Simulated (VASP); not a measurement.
A run of VASP 6.6.1:

File INCAR:

```
SYSTEM = Y5Fe14Ni
PREC     = Accurate       ! precision mode
ENCUT    = 520            ! plane-wave cutoff, eV
EDIFF    = 1E-7           ! SCF threshold, eV
ISMEAR   = -1             ! smearing method
SIGMA    = 0.162          ! smearing width, eV
LREAL    = Auto         
LASPH    = .True.         ! aspherical terms in the spheres
NELM     = 60             ! most SCF steps
ALGO     = Normal         ! electronic algorithm
ISIF     = 2              ! what is computed and relaxed
LWAVE    = .False.        ! write WAVECAR
LCHARG   = .False.        ! write CHGCAR
GGA      = PE             ! functional
ISYM     = 0            
NBANDS   = 104            ! bands
```

File KPOINTS:

```
Automatic mesh
0
Gamma
  1 1 1
  0.25 0.25 0.25
```

POSCAR

```
Y5Fe14Ni
1.0
    6.9236040000     -0.0985920000      0.1848830000
   -0.0985920000      6.9182000000      0.2398490000
    0.1848830000      0.2398490000      7.1382230000
Fe Y Ni
14 5 1
Direct
    0.7286416104      0.2758675699      0.3176298909
    0.8131880373      0.4730628095      0.6072016403
    0.9934272136      0.7647970412      1.0225020136
    0.6666953106      0.9600908229      0.3935621719
    0.5218354740      0.5519621491      0.3667610164
    0.1411432956      0.5427958080      0.3062912117
    0.0328117106      0.6535325954      0.7363456610
    0.9019470748      0.0648955814      0.2008395057
    0.1267871419      0.0224220048      0.9476515818
    0.3162035701      0.6506191641      0.0241803849
    0.8146278808      0.7091157257      0.3918439443
    0.5866455292      0.7495012895      0.1116733226
    0.7367420986      0.5020840278      0.0087186347
    0.4147373310      0.3529382121      0.1544373496
    0.2853706719      0.3253666990      0.6653993489
    0.6146480731      0.0757398315      0.9570024497
    0.5338994920      0.6775052620      0.7075714923
    0.2830043836      0.9289654839      0.2710161700
    0.9542312310      1.0081135727      0.6002161651
    1.0361040816      0.3186386421      0.0517021967
```

Potentials or basis: VASP PAW PBE potentials, release 64 (Fe, Y_sv, Ni).

The run is started by

```bash
$ cat potpaw_PBE.64/Fe/POTCAR potpaw_PBE.64/Y_sv/POTCAR potpaw_PBE.64/Ni/POTCAR > POTCAR
$ mpirun -np 1 vasp_std > vasp.out
```

Hardware: 1 thread of Intel(R) Xeon(R) Platinum 8259CL CPU @ 2.50GHz (Skylake/Cascade Lake), on a shared host.

Question: How long does it take, and how much memory?

Answer: Run time: 8 min on 1 thread of Intel(R) Xeon(R) Platinum 8259CL CPU @ 2.50GHz (Skylake/Cascade Lake) (shared host), peak memory 0.41 GiB. Counts: scf iterations 41, k points 1.
